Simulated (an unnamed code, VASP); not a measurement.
**One calculation of MnS, two programs**

```
Mn S
1.0
     2.03173    1.17302    3.06387
    -2.03173    1.17302    3.06387
     0.00000   -2.34604    3.06387
Mn S
1 1
Direct
  0.96598 0.96598 0.96598
  0.78402 0.78402 0.78402
```

Alike in both runs: task single point; functional PBE; k mesh 6 × 6 × 6; occupations gaussian, width 0.1 eV; collinear spin.

|  | VASP | unnamed code |
| --- | --- | --- |
| version | VASP 6.6.1 | unnamed code |
| potentials or method | VASP PAW PBE potentials, release 64 (Mn_pv, S) | scalar-relativistic, plane waves, PAW |
| plane-wave cutoff (eV) | 520 | 420 |
| valence electrons in the cell | 19 | 21 |

The unnamed code gave:

```
gap on the k mesh at the Fermi level (eV)                     : none
rms of the force components (eV/Å)                            : 10.395
net moment per atom (μB)                                      : 1.72
size of the moment on the site where the two differ most (μB) : 2.30
```

Estimate VASP's values.

gap on the k mesh at the Fermi level (eV): none; rms of the force components (eV/Å): 10.686; net moment per atom (μB): 1.77; size of the moment on the site where the two differ most (μB): 3.10.

Site moments also hang on the region over which each program counts them. Atom by atom the forces differ by 0.291 eV/Å (rms over components). A gap of «none» marks a metal or a gap that the smearing closes. VASP's potentials hold 19 valence electrons a cell and the unnamed code's 21, so a difference there can come from the potentials and not from the codes.

How long it took:

- unnamed code: 15 s of wall time on 1 thread of an Intel Xeon at 2.5 GHz (Skylake/Cascade Lake), started by `dft run input.yaml --threads 1 --pin off --max-ram 2560MiB --backend cpu --events-out ev --progress --plain --runs-dir out`.

Each time is that of a single run on a host shared with other jobs, which can slow it. A time includes anything else that the run computed. The unnamed code was a development build.
